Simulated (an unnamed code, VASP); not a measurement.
## FePt: VASP beside the unnamed code

```xyz
2
Lattice="0.0000 2.6621 2.6621 2.6621 0.0000 2.6621 2.6621 2.6621 0.0000" Properties=species:S:1:pos:R:3 pbc="T T T"
Fe    0.0000    0.0000    0.0000
Pt    3.9932    3.9932    3.9932
```

Alike in both runs: functional PBE; k mesh 6 × 6 × 6; occupations gaussian, width 0.1 eV; no spin polarisation.

The unnamed code relaxed the structure, and its values are those at the end. VASP's run is a single point on that final structure, the one shown.

|  | VASP | unnamed code |
| --- | --- | --- |
| version | VASP 6.6.1 | unnamed code |
| potentials or method | VASP PAW PBE potentials, release 64 (Fe, Pt) | scalar-relativistic, plane waves, PAW |
| plane-wave cutoff (eV) | 520 | 420 |
| valence electrons in the cell | 18 | 34 |

|  | VASP | unnamed code | unnamed code less VASP |
| --- | --- | --- | --- |
| gap on the k mesh at the Fermi level (eV) | none | none | - |
| pressure (GPa) | -0.5 | 0.2 | +0.69 |

A gap of «none» marks a metal or a gap that the smearing closes. VASP's potentials hold 18 valence electrons a cell and the unnamed code's 34, so a difference there can come from the potentials and not from the codes.

Neither program's run includes spin-orbit coupling.

Cost of the runs:

|  | VASP | unnamed code |
| --- | --- | --- |
| wall time | not given | 9.4 s |
| run on | 1 core | 1 thread |
| processor | AMD EPYC 7R13 | Intel Xeon 6975P-C (Granite Rapids) |
| launch command | `mpirun -np 1 vasp_std > vasp.out` | `dft run input.yaml --threads 1 --pin off --max-ram 2560MiB --backend cpu --events-out ev --progress --plain --runs-dir out` |

Each time is that of a single run on a shared host, so it is rough. The unnamed code's time covers its whole relaxation, of 8 steps. The unnamed code was a development build.
